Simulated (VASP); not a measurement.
# Zn7Sn8O25 (a cell with a defect) in VASP: single point with PBE

Aim: the single point of Zn7Sn8O25 (a cell with a defect) with PBE.

Everything below comes from runs of VASP 6.6.1. Logs are shortened: lines on timing, memory, paths and dates and some standing lists are left out, and cuts for length are marked.

## 1. The cell of the first run

The cell holds a defect, 40 atoms: a = 7.818 Å, b = 7.818 Å, c = 7.818 Å, α = 86.80°, β = 86.80°, γ = 86.80°.

## 2. Single point, PBE

Contents of INCAR:

```
PREC = Accurate ; ENCUT = 520
EDIFF = 1E-6 ; ISMEAR = 0
SIGMA = 0.01 ; LREAL = Auto
LASPH = T ; NELM = 120
ALGO = Normal ; ISIF = 2
LWAVE = F ; LCHARG = T
GGA = PE ; LVHAR = T
NBANDS = 199 ; NELECT = 344.0
GGA_COMPAT = F ; KPAR = 2
NCORE = 2
```

Contents of KPOINTS:

```
Automatic mesh
0
Gamma
  2 2 2
  0.5 0.5 0.5
```

Contents of POSCAR:

```
Zn7Sn8O25
1.0
    0.0000000000      6.2026101541      4.7593783794
   -5.3716179633     -3.1013050771      4.7593783794
    5.3716179633     -3.1013050771      4.7593783794
O Zn Sn
25 7 8
Direct
    0.4209739072      0.3890008901      0.3496279497
    0.2274039312      0.6182592143      0.4072790666
    0.2472025637      0.1093671322      0.9101896501
    0.7418584170      0.1003813202      0.4145026740
    0.7474153909      0.5991429066      0.9113708461
    0.4176241441      0.2520573075      0.4256832706
    0.4058347148      0.7521183872      0.1055895724
    0.9043349393      0.7471122301      0.6110774231
    0.8938751224      0.2477055688      0.1084575192
    0.6102604466      0.3995423825      0.2282810563
    0.6038580421      0.9031833960      0.7563841014
    0.1003110313      0.9055748977      0.2507230155
    0.1094028656      0.3954205480      0.7419869804
    0.7379496146      0.3927387448      0.5966158218
    0.7592261454      0.8972529417      0.1002757006
    0.2588877137      0.9063083668      0.6062105226
    0.2299919010      0.3988127729      0.1062007328
    0.3984648517      0.5799393022      0.7454345355
    0.4012605129      0.0849419357      0.2452589939
    0.9011765257      0.0911472908      0.7746217238
    0.8890535686      0.5932517892      0.2607574837
    0.5908689555      0.7470150475      0.4031635559
    0.5791431285      0.2475671958      0.8901398717
    0.0816242811      0.2343630244      0.4070975775
    0.1009931625      0.7428056944      0.9033524163
    0.3630967684      0.8731984413      0.8719962509
    0.8672843667      0.8659901189      0.3760419507
    0.8825455543      0.3779142174      0.8803062885
    0.6338525314      0.6354233816      0.6404175003
    0.6449674297      0.1281612797      0.1249907071
    0.1183785566      0.1274127460      0.6396265997
    0.1297308697      0.6379512198      0.1530876498
    0.1408806325      0.1495043934      0.1593870941
    0.1514002362      0.6488589463      0.6535138499
    0.6497782410      0.6606542330      0.1545956424
    0.6729521498      0.1407195645      0.6646409776
    0.8569219895      0.8400989948      0.8587280553
    0.8522319841      0.3492650742      0.3593420044
    0.3391922741      0.3587690940      0.8759012749
    0.3462420731      0.8448156479      0.3594569426
```

Potentials or basis: VASP PAW PBE potentials, release 64 (O, Zn, Sn_d).

On the command line:

```console
$ cat potpaw_PBE.64/O/POTCAR potpaw_PBE.64/Zn/POTCAR potpaw_PBE.64/Sn_d/POTCAR > POTCAR
$ mpirun -np 4 vasp_std > vasp.out
```

OUTCAR:

```text
PREC = Accurate
   ENCUT = 520
   EDIFF = 1E-6
   ISMEAR = 0
   LREAL = Auto
   LASPH = T
   NELM = 120
   ISIF = 2
   GGA = PE
   NELECT = 344.0

 ion  position               nearest neighbor table
   1  0.421  0.389  0.350-   6 1.20  10 1.72
   2  0.227  0.618  0.407-  34 2.01  40 2.05  32 2.16
   3  0.247  0.109  0.910-  26 2.04  33 2.11  39 2.11  31 2.39
   4  0.742  0.100  0.415-  36 2.04  27 2.06  38 2.18  30 2.42
   5  0.747  0.599  0.911-  28 2.00  35 2.08  37 2.12  29 2.34
   6  0.418  0.252  0.426-   1 1.20
   7  0.406  0.752  0.106-  26 2.05  35 2.05  40 2.17  32 2.38
   8  0.904  0.747  0.611-  27 2.04  34 2.08  37 2.11  29 2.33
   9  0.894  0.248  0.108-  28 2.01  33 2.09  38 2.16  30 2.20
  10  0.610  0.400  0.228-   1 1.72  35 2.12  38 2.21  30 2.31
  11  0.604  0.903  0.756-  36 2.04  26 2.06  37 2.20  29 2.32
  12  0.100  0.906  0.251-  33 2.03  27 2.05  40 2.16  32 2.26
  13  0.109  0.395  0.742-  28 2.03  34 2.10  39 2.13  31 2.28
  14  0.738  0.393  0.597-  38 2.05  29 2.06  36 2.09
  15  0.759  0.897  0.100-  30 1.98  37 2.06  35 2.09  27 2.35
  16  0.259  0.906  0.606-  31 2.02  40 2.08  34 2.23  26 2.27
  17  0.230  0.399  0.106-  39 1.98  32 2.03  33 2.12
  18  0.398  0.580  0.745-  39 2.02  29 2.03  34 2.13
  19  0.401  0.085  0.245-  40 2.09  30 2.11  33 2.20
  20  0.901  0.091  0.775-  31 1.97  36 2.03  37 2.08  28 2.43
  21  0.889  0.593  0.261-  38 2.05  32 2.06  35 2.12  27 2.35
  22  0.591  0.747  0.403-  29 2.04  40 2.06  35 2.11  27 2.39
  23  0.579  0.248  0.890-  39 2.03  36 2.07  30 2.09
  24  0.082  0.234  0.407-  31 1.99  38 2.01  33 2.10
  25  0.101  0.743  0.903-  37 2.06  32 2.09  34 2.13  26 2.33
  26  0.363  0.873  0.872-   3 2.04   7 2.05  11 2.06  16 2.27  25 2.33  34 3.12
  27  0.867  0.866  0.376-   8 2.04  12 2.05   4 2.06  15 2.35  21 2.35  22 2.39  35 3.07
  28  0.883  0.378  0.880-   5 2.00   9 2.01  13 2.03  20 2.43  36 3.16
  29  0.634  0.635  0.640-  18 2.03  22 2.04  14 2.06  11 2.32   8 2.33   5 2.34  37 3.08
  30  0.645  0.128  0.125-  15 1.98  23 2.09  19 2.11   9 2.20  10 2.31   4 2.42  38 3.16
  31  0.118  0.127  0.640-  20 1.97  24 1.99  16 2.02  13 2.28   3 2.39  39 3.28
  32  0.130  0.638  0.153-  17 2.03  21 2.06  25 2.09   2 2.16  12 2.26   7 2.38  40 3.00
  33  0.141  0.150  0.159-  12 2.03   9 2.09  24 2.10   3 2.11  17 2.12  19 2.20  38 3.08  39 3.08
                            40 3.18
  34  0.151  0.649  0.654-   2 2.01   8 2.08  13 2.10  18 2.13  25 2.13  16 2.23  40 3.07  37 3.10
                            26 3.12  39 3.13
  35  0.650  0.661  0.155-   7 2.05   5 2.08  15 2.09  22 2.11  21 2.12  10 2.12  27 3.07  37 3.07
                            40 3.12  38 3.23
  36  0.673  0.141  0.665-  20 2.03   4 2.04  11 2.04  23 2.07  14 2.09  37 3.06  38 3.13  28 3.16
                            39 3.43
  37  0.857  0.840  0.859-  25 2.06  15 2.06  20 2.08   8 2.11   5 2.12  11 2.20  36 3.06  35 3.07
                            29 3.08  34 3.10
  38  0.852  0.349  0.359-  24 2.01  21 2.05  14 2.05   9 2.16   4 2.18  10 2.21  33 3.08  36 3.13
                            30 3.16  35 3.23
  39  0.339  0.359  0.876-  17 1.98  18 2.02  23 2.03   3 2.11  13 2.13  33 3.08  34 3.13  31 3.28
                            36 3.43
  40  0.346  0.845  0.359-   2 2.05  22 2.06  16 2.08  19 2.09  12 2.16   7 2.17  32 3.00  34 3.07
                            35 3.12  33 3.18

  LATTYP: Found a trigonal (rhomboedric) cell.
 ALAT       =     7.8181874678
 COS(alpha) =     0.0558781020

  Lattice vectors:

 A1 = (   0.0000000000,   6.2026101541,   4.7593783794)
 A2 = (  -5.3716179633,  -3.1013050771,   4.7593783794)
 A3 = (   5.3716179633,  -3.1013050771,   4.7593783794)

Analysis of symmetry for initial positions (statically):
=====================================================================
 Subroutine PRICEL returns:
 Original cell was already a primitive cell.

 Routine SETGRP: Setting up the symmetry group for a
 trigonal (rhombohedral) supercell.

 Subroutine GETGRP returns: Found  1 space group operations
 (whereof  1 operations were pure point group operations)
 out of a pool of 12 trial point group operations.

The static configuration has the point symmetry C_1 .

Analysis of symmetry for dynamics (positions and initial velocities):
=====================================================================
 Subroutine PRICEL returns:
 Original cell was already a primitive cell.

 Routine SETGRP: Setting up the symmetry group for a
 trigonal (rhombohedral) supercell.

 Subroutine GETGRP returns: Found  1 space group operations
 (whereof  1 operations were pure point group operations)
 out of a pool of 12 trial point group operations.

[... 60 lines left out ...]
     0.346242073  0.844815648  0.359456943

  ion indices of the primitive-cell ions
   primitive index   ion index
                 1           1
                 2           2
                 3           3
                 4           4
                 5           5
                 6           6
[... 32 lines left out ...]
                39          39
                40          40

----------------------------------------------------------------------------------------

 KPOINTS: Automatic mesh

Automatic generation of k-mesh.
 Grid dimensions read from file:
 generate k-points for:    2    2    2

 Generating k-lattice:

  Cartesian coordinates                     Fractional coordinates (reciprocal lattice)
     0.000000000  0.053740816  0.035018579     0.500000000  0.000000000  0.000000000
    -0.046540912 -0.026870408  0.035018579     0.000000000  0.500000000  0.000000000
     0.046540912 -0.026870408  0.035018579     0.000000000  0.000000000  0.500000000

  Length of vectors
     0.064143403  0.064143403  0.064143403

  Shift w.r.t. Gamma in fractional coordinates (k-lattice)
     0.500000000  0.500000000  0.500000000

 Subroutine IBZKPT returns following result:
 ===========================================

 Found      4 irreducible k-points:

 Following reciprocal coordinates:
            Coordinates               Weight
  0.250000  0.250000  0.250000      2.000000
 -0.250000  0.250000  0.250000      2.000000
  0.250000 -0.250000  0.250000      2.000000
  0.250000  0.250000 -0.250000      2.000000
   k-points           NKPTS =      4   k-points in BZ     NKDIM =      4   number of bands    NBANDS=    199
   number of dos      NEDOS =    301   number of ions     NIONS =     40
   total plane-waves  NPLWV = 216000
   dimension x,y,z NGX =    60 NGY =   60 NGZ =   60
   dimension x,y,z NGXF=   120 NGYF=  120 NGZF=  120
   ions per type =              25   7   8
   NGX,Y,Z   is equivalent  to a cutoff of  12.76, 12.76, 12.76 a.u.
   NGXF,Y,Z  is equivalent  to a cutoff of  25.52, 25.52, 25.52 a.u.
 SYSTEM =  unknown system
   PREC   = accura    normal or accurate (medium, high low for compatibility)
   ISTART =      0    job   : 0-new  1-cont  2-samecut
   ICHARG =      2    charge: 1-file 2-atom 10-const
   ISPIN  =      1    spin polarized calculation?
   LNONCOLLINEAR =      F non collinear calculations
   LSORBIT =      F    spin-orbit coupling
   LASPH  =      T    aspherical Exc in radial PAW
   ENCUT  =  520.0 eV  38.22 Ry    6.18 a.u.  14.54 14.54 14.54*2*pi/ulx,y,z
   NELM   =    120;   NELMIN=  2; NELMDL= -5     # of ELM steps
   EDIFF  = 0.1E-05   stopping-criterion for ELM
   LREAL  =      T    real-space projection
   EDIFFG = 0.1E-04   stopping-criterion for IOM
   NSW    =      0    number of steps for IOM
   IBRION =     -1    ionic relax: 0-MD 1-quasi-New 2-CG
   NFREE  =      0    steps in history (QN), initial steepest desc. (CG)
   ISIF   =      2    stress and relaxation
   ISYM   =      2    0-nonsym 1-usesym 2-fastsym
   POTIM  = 0.5000    time-step for ionic-motion
   TEBEG  =    0.0;   TEEND  =   0.0 temperature during run
   PSTRESS=    0.0 pullay stress
   NELECT =     344.0000    total number of electrons
   NUPDOWN=      -1.0000    fix difference up-down
   EMIN   =  10.00;   EMAX   =-10.00  energy-range for DOS
   EFERMI =   0.00;   METHOD = LEGACY
   ISMEAR =     0;   SIGMA  =   0.01  broadening in eV -4-tet -1-fermi 0-gaus
   EFERMI_NEDOS =   21; number of points for ismear=-14 and -15
   IALGO  =     38    algorithm
   IMIX   =      4    mixing-type and parameters
     AMIX     =   0.40;   BMIX     =  1.00
     AMIX_MAG =   1.60;   BMIX_MAG =  1.00
  volume/ion in A,a.u.               =      11.89        80.26
  Fermi-wavevector in a.u.,A,eV,Ry     =   1.469413  2.776788 29.377363  2.159175
  Thomas-Fermi vector in A             =   2.584794
   LORBIT       =      0    0 simple, 1 ext, 2 COOP (PROOUT), +10 PAW based schemes
   GGA     = PE    functional components
   LHFCALC =     F    Hartree Fock is set to
   AEXX    =    0.0000 exact exchange contribution
   IVDW    =     0    specifies the selected vdW correction
   LEPSILON=     F    determine dielectric tensor
   LRPA    =     F    only Hartree local field effects (RPA)
 non-spin polarized calculation
 Gauss-broadening in eV      SIGMA  =   0.01
  energy-cutoff  :      520.00
  volume of cell :      475.72
 maximum number of plane-waves:     12813
 NGX is ok and might be reduce to    60
   NGX = 29   NGY = 29   NGZ = 29

 number of electron     344.0000004 magnetization

 Free energy of the ion-electron system (eV)
  ---------------------------------------------------
  ext. energy  EPLUGINS =         0.00000000
  ---------------------------------------------------
  free energy    TOTEN  =      -224.26841325 eV

  energy without entropy =     -224.26841325  energy(sigma->0) =     -224.26841325

 E-fermi :   3.9693     XC(G=0): -11.0619

 val. band max:        3.8418779421   @ k =  -0.2500   0.2500   0.2500
 cond. band min:       4.3956935203   @ k =  -0.2500   0.2500   0.2500
 fundamental gap:      0.5538155783
 Fermi energy:         3.9692514792

 k-point     1 :       0.2500    0.2500    0.2500
  band No.  band energies     occupation
      1     -24.0994      2.00000
      2     -16.8431      2.00000
      3     -16.7882      2.00000
      4     -16.7261      2.00000
      5     -16.6611      2.00000
      6     -16.6106      2.00000
[... 737 lines left out ...]
    183       9.5440      0.00000
    184       9.8020      0.00000
 [bands above 184 left out]

------------------------ aborting loop because EDIFF is reached ----------------------------------------

  FORCE on cell =-STRESS in cart. coord.  units (eV):
  Direction    XX          YY          ZZ          XY          YZ          ZX
  --------------------------------------------------------------------------------------
  -------------------------------------------------------------------------------------
  Total       -8.4988984     -5.4824314    -13.6320402     -0.0491000      2.6097816     -2.1287411
  in kB      -28.6234600    -18.4642936    -45.9113803     -0.1653640      8.7894896     -7.1693920
  external PRESSURE =     -30.9997113 kB  Pullay stress =       0.0000000 kB

 VOLUME and BASIS-vectors are now :
 -----------------------------------------------------------------------------
  energy-cutoff  :      520.00
  volume of cell :      475.72
      direct lattice vectors                 reciprocal lattice vectors
     0.000000000  6.202610154  4.759378379     0.000000000  0.107481633  0.070037158
    -5.371617963 -3.101305077  4.759378379    -0.093081824 -0.053740816  0.070037158
     5.371617963 -3.101305077  4.759378379     0.093081824 -0.053740816  0.070037158

 POSITION                                       TOTAL-FORCE (eV/Angst)
 -----------------------------------------------------------------------------------
     -0.21150      0.32042      5.51899        -1.358322     -0.225938      0.360757
     -1.13330     -1.77001      5.96323         0.013019      0.037265     -0.052992
      4.30171     -1.62866      6.02899        -0.004425     -0.001839     -0.025126
      1.68734      3.00465      5.98131        -0.025038     -0.008783     -0.028434
      1.67717     -0.04864     10.74634        -0.006776     -0.015048     -0.021090
      0.93265      0.48848      5.21326         1.392306      0.183160     -0.366383
[... 32 lines left out ...]
      2.77784     -1.72521      7.49061        -0.017419      0.022419      0.002785
     -2.60716     -1.58721      7.37949        -0.005760      0.003100      0.010778
 -----------------------------------------------------------------------------------
    total drift:                                0.006208      0.006901     -0.003624

  FREE ENERGIE OF THE ION-ELECTRON SYSTEM (eV)
  ---------------------------------------------------
  free  energy   TOTEN  =      -224.2684132514 eV

  energy  without entropy=     -224.2684132514  energy(sigma->0) =     -224.26841325
```

It took 3.3 min on 4 MPI ranks of AMD EPYC 7R13 (Zen 3), shared host; peak memory 0.39 GiB.

What came out:

```yaml
Free_energy: -224.2684 eV
Largest_force: 1.451 eV/Å
```

Forces in eV/Å, atoms in the order of the input:
```
O   -1.358 -0.226  0.361
O    0.013  0.037 -0.053
O   -0.004 -0.002 -0.025
O   -0.025 -0.009 -0.028
O   -0.007 -0.015 -0.021
O    1.392  0.183 -0.366
O   -0.002 -0.020 -0.025
O    0.008 -0.014 -0.025
O    0.014 -0.010 -0.011
O   -0.004  0.024  0.003
O    0.023  0.002 -0.031
O    0.012  0.020 -0.016
O   -0.001  0.018 -0.021
O    0.009 -0.020  0.023
O    0.012  0.020  0.024
O    0.019  0.012  0.016
O    0.019 -0.018  0.024
O   -0.008 -0.012  0.020
O   -0.020  0.007  0.020
O    0.023 -0.015  0.034
O   -0.012 -0.013  0.023
O   -0.012  0.009  0.021
O   -0.004  0.008  0.022
O   -0.007  0.021  0.023
O    0.012  0.023  0.025
Zn  -0.003  0.007 -0.023
Zn  -0.001  0.002 -0.031
Zn  -0.003  0.011 -0.038
Zn  -0.003  0.008  0.034
Zn  -0.005 -0.049  0.009
Zn  -0.012  0.016  0.037
Zn  -0.006  0.007  0.011
Sn  -0.017  0.005  0.003
Sn   0.011 -0.013  0.009
Sn   0.022  0.000 -0.015
Sn  -0.028 -0.021 -0.019
Sn  -0.008 -0.017  0.010
Sn  -0.019  0.007 -0.019
Sn  -0.017  0.022  0.003
Sn  -0.006  0.003  0.011
```

Levels at points of the mesh, in eV from the Fermi level:
| k point | band 168 | band 169 | band 170 | band 171 | band 172 | band 173 | band 174 | band 175 | band 176 | band 177 |
| --- | --- | --- | --- | --- | --- | --- | --- | --- | --- | --- |
| (0.25, 0.25, 0.25) | -0.43 | -0.37 | -0.27 | -0.23 | -0.16 | 0.44 | 1.56 | 2.24 | 3.53 | 3.99 |

Caveat: the cell carries a net charge on a neutralising background, which shifts energy and pressure; the cell is charged against a uniform background, so pressure and absolute levels hang on convention; the standard files for N, O and F lose accuracy on very short bonds; spin-orbit coupling is left out, which moves the levels of the heavy elements.
